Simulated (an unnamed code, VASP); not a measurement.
Two plane-wave programs on Si2W

```xyz
3
Lattice="-1.5741 1.5741 3.8350 1.5741 -1.5741 3.8350 1.5741 1.5741 -3.8350" Properties=species:S:1:pos:R:3 pbc="T T T"
Si    0.0000    0.0000    2.5574
Si    0.0000    0.0000    5.1127
W     0.0000    0.0000    0.0000
```

Change from the starting cell: volume scaled by 0.94, ions relaxed.

Alike in both runs: functional PBE; k mesh 20 × 20 × 20; occupations fermi-dirac, width 0.05 eV; no spin polarisation.

The unnamed code relaxed the structure, and its values are those at the end. VASP's run is a single point on that final structure, the one shown.

|  | VASP | unnamed code |
| --- | --- | --- |
| version | VASP 6.6.1 | unnamed code |
| potentials or method | VASP PAW PBE potentials, release 64 (Si, W_sv) | plane-wave PAW, scalar-relativistic |
| plane-wave cutoff (eV) | 520 | 420 |
| valence electrons in the cell | 22 | 22 |

The unnamed code gave:

* pressure (GPa): 19.7

Task: What did VASP give for the same quantities?

Result: Pressure (GPa): 19.8.

The functional is the same, so the differences come from potentials, cutoffs and numerics. The unnamed code's warnings: stress scf threshold loose.

Neither program's run includes spin-orbit coupling.

How long it took:

|  | unnamed code | VASP |
| --- | --- | --- |
| wall time | 57 s | not given |
| run on | 1 thread | 1 core |
| processor | Intel Xeon Platinum 8259CL (Skylake/Cascade Lake) | Intel Xeon 6975P-C (Granite Rapids) |
| launch command | `dft run input.yaml --threads 1 --pin off --max-ram 3072MiB --backend cpu --events-out ev --progress --plain --runs-dir out` | `mpirun -np 1 vasp_std > vasp.out` |

Each time is that of a single run on a host shared with other jobs, which can slow it. The unnamed code's time covers its whole relaxation, of 3 steps. The unnamed code was a development build. These times show the scale of the cost.
